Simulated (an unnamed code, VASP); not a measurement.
## One calculation of Zn, two programs

File INCAR:

```
SYSTEM = Zn
  PREC = Accurate
  ENCUT = 520
  EDIFF = 1E-7
  ISMEAR = 0
  SIGMA = 0.15
  LREAL = .FALSE.
  LASPH = .TRUE.
  NELM = 80
  ALGO = Fast
  ISIF = 2
  LWAVE = .FALSE.
  LCHARG = .FALSE.
  GGA = PE
  NBANDS = 19
```

Contents of KPOINTS:

```
regular mesh
0
G
  24 24 10
  0 0 0
```

File POSCAR:

```
Zn
1.0
    2.6647980532      0.0000000000      0.0000000000
   -1.3323990266      2.1693158414      0.0000000000
    0.0000000000      0.0000000000      4.9467000000
Zn
2
Direct
    0.3333333333      0.6666666667      0.2500000000
    0.6666666667      0.3333333333      0.7500000000
```

Input for the unnamed code:

```yaml
crystal:
  lattice:
    - [2.6647980532, 0.0, 0.0]
    - [-1.3323990266, 2.1693158414, 0.0]
    - [0.0, 0.0, 4.9467]
  atoms:
    - { symbol: Zn, position: [0.3333333333, 0.6666666667, 0.25] }
    - { symbol: Zn, position: [0.6666666667, 0.3333333333, 0.75] }
basis:
  ecutwfc: 420
kpoints:
  mp_grid: { grid: [24, 24, 10] }
hamiltonian:
  xc: pbe
scf:
  occupations: { method: gaussian, width: 0.15 }
output:
  forces: true
  stress: true
  eigenvalues: true
```

Change from the starting cell: strain -0.0600 x Voigt [0, 1, 0, 0, 0, 0], atoms carried along.

Alike in both runs: task single point; functional PBE; k mesh 24 × 24 × 10; occupations gaussian, width 0.15 eV; no spin polarisation.

```csv
,VASP,unnamed code
version,VASP 6.6.1,unnamed code
potentials or method,"VASP PAW PBE potentials, release 64 (Zn)","scalar-relativistic, plane waves, PAW"
plane-wave cutoff (eV),520,420
valence electrons in the cell,24,24
```

|  | VASP | unnamed code | unnamed code less VASP |
| --- | --- | --- | --- |
| gap on the k mesh at the Fermi level (eV) | none | none | - |
| pressure (GPa) | 6.7 | 6.2 | -0.42 |
| traceless stress, the component that is largest in VASP (GPa) | 6.04 | 5.91 | -0.129 |
| rms of the force components (eV/Å) | 0.007 | 0.007 | +0.0001 |

Atom by atom the forces differ by 0.000 eV/Å (rms over components). A gap of «none» marks a metal or a gap that the smearing closes.

Time and hardware:

- unnamed code: 20 s of wall time on 1 thread of an Arm Neoverse V2, started by `dft run input.yaml --threads 1 --pin off --max-ram 2560MiB --backend cpu --events-out ev --progress --plain --runs-dir out`.

Each time is that of a single run on a host shared with other jobs, which can slow it. A time includes anything else that the run computed. The unnamed code was a development build. These times show the scale of the cost.
